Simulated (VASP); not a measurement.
# Fe (Fd-3m) in VASP: notebook, part 2 of 2

VASP 6.6.1. The steps go on from the part before.

## Step 4: Single point, LDA (volume scaled by 0.92)

The input, INCAR:

```
SYSTEM = Fe
PREC     = Accurate       ! precision mode
ENCUT    = 600            ! plane-wave cutoff, eV
EDIFF    = 1E-6           ! SCF threshold, eV
ISMEAR   = -1             ! smearing method
SIGMA    = 0.1            ! smearing width, eV
LREAL    = .FALSE.        ! projectors in reciprocal space
LASPH    = .TRUE.         ! aspherical terms in the spheres
NELM     = 120            ! most SCF steps
ALGO     = Normal         ! electronic algorithm
ISIF     = 2              ! what is computed and relaxed
LWAVE    = .FALSE.        ! write WAVECAR
LCHARG   = .FALSE.        ! write CHGCAR
NBANDS   = 23             ! bands
GGA_COMPAT= .FALSE.
```

The input, KPOINTS:

```
regular mesh
0
G
  13 13 13
  0 0 0
```

The input, POSCAR:

```
Fe
1.0
    0.0000000000      2.3129021275      2.3129021275
    2.3129021275      0.0000000000      2.3129021275
    2.3129021275      2.3129021275      0.0000000000
Fe
2
Direct
    0.1250000000      0.1250000000      0.1250000000
    0.8750000000      0.8750000000      0.8750000000
```

Potentials or basis: VASP PAW LDA potentials, release 64 (Fe_sv).

The run is started by

```sh
> cat potpaw_LDA.64/Fe_sv/POTCAR > POTCAR
> mpirun -np 1 vasp_std > vasp.out
```

OUTCAR:

```text
SYSTEM = Fe
   PREC = Accurate
   ENCUT = 600
   EDIFF = 1E-6
   ISMEAR = -1
   LREAL = .FALSE.
   LASPH = .TRUE.
   NELM = 120
   ISIF = 2

 ion  position               nearest neighbor table
   1  0.125  0.125  0.125-   2 2.00   2 2.00   2 2.00   2 2.00
   2  0.875  0.875  0.875-   1 2.00   1 2.00   1 2.00   1 2.00

  LATTYP: Found a face centered cubic cell.
 ALAT       =     4.6258042550

  Lattice vectors:

 A1 = (   0.0000000000,   2.3129021275,   2.3129021275)
 A2 = (   2.3129021275,   0.0000000000,   2.3129021275)
 A3 = (   2.3129021275,   2.3129021275,   0.0000000000)

Analysis of symmetry for initial positions (statically):
=====================================================================
 Subroutine PRICEL returns:
 Original cell was already a primitive cell.

 Routine SETGRP: Setting up the symmetry group for a
 face centered cubic supercell.

 Subroutine GETGRP returns: Found 48 space group operations
 (whereof 12 operations were pure point group operations)
 out of a pool of 48 trial point group operations.

The static configuration has the point symmetry D_3d.
 The point group associated with its full space group is O_h .

Analysis of symmetry for dynamics (positions and initial velocities):
=====================================================================
 Subroutine PRICEL returns:
 Original cell was already a primitive cell.

 Routine SETGRP: Setting up the symmetry group for a
 face centered cubic supercell.

 Subroutine GETGRP returns: Found 48 space group operations
 (whereof 12 operations were pure point group operations)
 out of a pool of 48 trial point group operations.

The dynamic configuration has the point symmetry D_3d.
 The point group associated with its full space group is O_h .

 Subroutine INISYM returns: Found 48 space group operations
[... 104 lines left out ...]
   ISYM   =      2    0-nonsym 1-usesym 2-fastsym
   POTIM  = 0.5000    time-step for ionic-motion
   TEBEG  =    0.0;   TEEND  =   0.0 temperature during run
   PSTRESS=    0.0 pullay stress
   NELECT =      32.0000    total number of electrons
   NUPDOWN=      -1.0000    fix difference up-down
   EMIN   =  10.00;   EMAX   =-10.00  energy-range for DOS
   EFERMI =   0.00;   METHOD = LEGACY
   ISMEAR =    -1;   SIGMA  =   0.10  broadening in eV -4-tet -1-fermi 0-gaus
   EFERMI_NEDOS =   21; number of points for ismear=-14 and -15
   IALGO  =     38    algorithm
   IMIX   =      4    mixing-type and parameters
     AMIX     =   0.40;   BMIX     =  1.00
     AMIX_MAG =   1.60;   BMIX_MAG =  1.00
  volume/ion in A,a.u.               =      12.37        83.50
  Fermi-wavevector in a.u.,A,eV,Ry     =   1.783573  3.370464 43.281940  3.181133
  Thomas-Fermi vector in A             =   2.847734
   LORBIT       =      0    0 simple, 1 ext, 2 COOP (PROOUT), +10 PAW based schemes
   GGA     = CA    functional components
   LHFCALC =     F    Hartree Fock is set to
   AEXX    =    0.0000 exact exchange contribution
   IVDW    =     0    specifies the selected vdW correction
   LEPSILON=     F    determine dielectric tensor
   LRPA    =     F    only Hartree local field effects (RPA)
 non-spin polarized calculation
  energy-cutoff  :      600.00
  volume of cell :       24.75
 maximum number of plane-waves:       869
 NGX is ok and might be reduce to    28
   NGX = 13   NGY = 13   NGZ = 13

 number of electron      31.9999985 magnetization

 Free energy of the ion-electron system (eV)
  ---------------------------------------------------
  ext. energy  EPLUGINS =         0.00000000
  ---------------------------------------------------
  free energy    TOTEN  =       -16.26911682 eV

  energy without entropy =      -16.20104339  energy(sigma->0) =      -16.23508011

 E-fermi :  10.3667     XC(G=0): -13.2437

 val. band max:       10.3224381370   @ k =   0.3077   0.1538   0.0769
 cond. band min:      10.3716618974   @ k =   0.2308   0.2308   0.0000
 fundamental gap:      0.0492237604
 Fermi energy:        10.3667306095

 k-point     1 :       0.0000    0.0000    0.0000
  band No.  band energies     occupation
      1     -76.0866      2.00000
      2     -75.3802      2.00000
      3     -42.8530      2.00000
      4     -42.8530      2.00000
      5     -42.8530      2.00000
      6     -41.9291      2.00000
[... 613 lines left out ...]
     22      20.4306      0.00000
     23      23.4254      0.00000

 [... further k-points ...]
[... 5 lines left out ...]
  --------------------------------------------------------------------------------------
  -------------------------------------------------------------------------------------
  Total        2.5070948      2.5070948      2.5070948     -0.0000000      0.0000000     -0.0000000
  in kB      162.3228219    162.3228219    162.3228219     -0.0000000      0.0000000     -0.0000000
  external PRESSURE =     162.3228219 kB  Pullay stress =       0.0000000 kB

 VOLUME and BASIS-vectors are now :
 -----------------------------------------------------------------------------
  energy-cutoff  :      600.00
  volume of cell :       24.75
      direct lattice vectors                 reciprocal lattice vectors
     0.000000000  2.312902128  2.312902128    -0.216178624  0.216178624  0.216178624
     2.312902128  0.000000000  2.312902128     0.216178624 -0.216178624  0.216178624
     2.312902128  2.312902128  0.000000000     0.216178624  0.216178624 -0.216178624

 POSITION                                       TOTAL-FORCE (eV/Angst)
 -----------------------------------------------------------------------------------
      0.57823      0.57823      0.57823        -0.000000      0.000000      0.000000
      4.04758      4.04758      4.04758         0.000000     -0.000000     -0.000000
 -----------------------------------------------------------------------------------
    total drift:                                0.000000      0.000000     -0.000000

  FREE ENERGIE OF THE ION-ELECTRON SYSTEM (eV)
  ---------------------------------------------------
  free  energy   TOTEN  =       -16.2691168247 eV

  energy  without entropy=      -16.2010433862  energy(sigma->0) =      -16.23508011
```

OSZICAR:

```text
N       E                     dE             d eps       ncg     rms          rms(c)
DAV:   1     0.721303123356E+03    0.72130E+03   -0.21524E+04  3864   0.253E+03
DAV:   2     0.353950798197E+02   -0.68591E+03   -0.66288E+03  3871   0.831E+02
DAV:   3    -0.157882329001E+02   -0.51183E+02   -0.49593E+02  4508   0.286E+02
DAV:   4    -0.176702846882E+02   -0.18821E+01   -0.18804E+01  4330   0.721E+01
DAV:   5    -0.177582874043E+02   -0.88003E-01   -0.88001E-01  4712   0.146E+01    0.145E+01
DAV:   6    -0.165817192894E+02    0.11766E+01   -0.10234E+01  4529   0.615E+01    0.479E+00
DAV:   7    -0.162871381993E+02    0.29458E+00   -0.14463E+00  4438   0.265E+01    0.151E+00
DAV:   8    -0.162727514845E+02    0.14387E-01   -0.30040E-02  4835   0.275E+00    0.624E-01
DAV:   9    -0.162691073431E+02    0.36441E-02   -0.35470E-03  5342   0.881E-01    0.498E-02
DAV:  10    -0.162691185641E+02   -0.11221E-04   -0.15634E-04  4200   0.219E-01    0.298E-02
DAV:  11    -0.162691172419E+02    0.13223E-05   -0.16989E-05  4571   0.879E-02    0.632E-03
DAV:  12    -0.162691168247E+02    0.41718E-06   -0.13167E-06  2490   0.258E-02
   1 F= -.16269117E+02 E0= -.16235080E+02  d E =-.680734E-01
```

stdout:

```text
POSCAR found type information on POSCAR Fe
 POSCAR found :  1 types and       2 ions
 scaLAPACK will be used
 LDA part: xc-table for (Slater(with rela. corr.)+CA(PZ))
 , standard interpolation
 POSCAR, INCAR and KPOINTS ok, starting setup
 FFT: planning ... GRIDC
 FFT: planning ... GRID_SOFT
 FFT: planning ... GRID
 WAVECAR not read
 entering main loop
```

Run time: 23 s. Hardware: 1 thread of Intel Xeon Platinum 8559C (Emerald Rapids), shared host; peak memory 0.16 GiB.

Results:

```
Free energy            : -16.2691 eV
Pressure               : 16.2 GPa
Band gap on the k mesh : zero (band 16 reaches 10.82 eV, above the bottom of band 17 at 9.86 eV)
```

Levels at points of the mesh, in eV from the Fermi level:
```csv
k point,band 14,band 15,band 16,band 17,band 18,band 19
"(0.00, 0.00, 0.00)",-2.90,-0.49,-0.49,-0.49,1.58,1.58
```

Caveat: the run has no spin polarisation. Spin polarisation is off, so any magnetic state and its effect on volume and gap are missing.

## Step 5: The runs side by side

```tsv
task	potentials or basis	cell	k mesh	second run	gap on the mesh (eV)	pressure (GPa)
relaxation of cell and atoms	VASP PAW LDA potentials, release 64 (Fe)	relaxed from a = 3.556 Å, angles 60.0°, 2 atoms	11 × 11 × 11	-	none	0.0
single point	VASP PAW LDA potentials, release 64 (Fe_sv)	a = 3.363 Å, angles 60.0°, 2 atoms	11 × 11 × 11	valence_matched	none	-2.6
single point	VASP PAW LDA potentials, release 64 (Fe_sv)	a = 3.271 Å, angles 60.0°, 2 atoms	13 × 13 × 13	valence_matched	none	16.2
```

Alike in all rows: level LDA; no spin polarisation; cutoff (eV) 600; smearing fermi-dirac 0.1 eV.

Caveats: the run has no spin polarisation.

Total energies depend on the potentials used, so only differences within one code and one set of settings carry meaning.
